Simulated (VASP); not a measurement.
Crystal: Pt.

```
Pt
1.0
     0.00000    1.96090    1.96090
     1.96090    0.00000    1.96090
     1.96090    1.96090    0.00000
Pt
1
Cartesian
  0.0000 0.0000 0.0000
```

* Program: VASP 6.6.1
* Task: relaxation of cell and atoms
* Functional: LDA
* Potentials or basis: VASP PAW LDA potentials, release 64 (Pt)
* Cutoff: 500 eV
* k mesh: 20 × 20 × 20
* Occupations: methfessel-paxton, width 0.1 eV
* Spin: no spin polarisation

At the start: pressure -5.6 GPa; volume 15.08 Å³/atom.

Q: Where does the relaxation end?

A: Over 4 steps the energy falls by 5.2 meV/atom and the volume is 14.79 Å³/atom (-1.9 %); space group Fm-3m (No. 225, to 0.1 Å) before and after.

The path:
```tsv
step	energy change (eV)	largest force (eV/Å)	pressure (GPa)	volume (Å³)
1	0.0000	0.0000	-5.64	15.08
2	0.0465	0.0000	20.99	13.95
3	-0.0052	0.0000	-0.15	14.80
4	-0.0052	0.0000	-0.02	14.79
```

Final structure:
```xyz
1
Lattice="0.0000 1.9483 1.9483 1.9483 0.0000 1.9483 1.9483 1.9483 0.0000" Properties=species:S:1:pos:R:3 pbc="T T T"
Pt    1.9483    0.0000    1.9483
```

The LDA cell relaxation behind this took 71 s of wall time on one MPI rank of Intel Xeon (Emerald Rapids). The command was `mpirun -np 1 vasp_std > vasp.out`. The host was shared with other jobs, which can slow a run.
